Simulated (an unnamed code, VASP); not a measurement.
SnO: VASP beside the unnamed code

```
CELL_PARAMETERS angstrom
3.88849 0.00000 0.00000
0.00000 3.88849 0.00000
0.00000 0.00000 4.98276
ATOMIC_POSITIONS crystal
Sn 0.50000 0.00000 0.76463
Sn 0.00000 0.50000 0.23537
O 0.00000 0.00000 0.00000
O 0.50000 0.50000 0.00000
```

Alike in both runs: task single point; functional PBE; dispersion D3(BJ); k mesh 7 × 7 × 6; occupations fermi-dirac, width 0.05 eV; no spin polarisation.

|  | VASP | unnamed code |
| --- | --- | --- |
| version | VASP 6.6.1 | unnamed code |
| potentials or method | VASP PAW PBE potentials, release 64 (Sn_d, O_h) | unnamed-code PAW |
| plane-wave cutoff (eV) | 1340 | 420 |
| valence electrons in the cell | 40 | 40 |

VASP gave:

```
gap on the k mesh at the Fermi level (eV)                     : 0.58
least direct gap on the mesh (eV)                             : 1.97
pressure (GPa)                                                : -3.3
traceless stress, the component that is largest in VASP (GPa) : 0.23
rms of the force components (eV/Å)                            : 0.125
```

**Question.** Estimate the unnamed code's values.

**Answer.** gap on the k mesh at the Fermi level (eV): 0.57; least direct gap on the mesh (eV): 2.00; pressure (GPa): -3.4; traceless stress, the component that is largest in VASP (GPa): 0.20; rms of the force components (eV/Å): 0.151.

Atom by atom the forces differ by 0.026 eV/Å (rms over components).

Noted on the unnamed code's run: odd divisions of the mesh miss points on the zone boundary, where band edges often lie, so the gap on the mesh can be too wide.

Cost of the runs:

- unnamed code: 1.8 s of wall time on 2 threads of an Arm Neoverse V2, started by `dft run input.yaml --threads 2 --pin off --max-ram 5120MiB --backend cpu --events-out ev --progress --plain --runs-dir out`.

Each run was timed once on a host shared with other jobs, which can slow it. A time includes anything else that the run computed. The unnamed code was a development build.
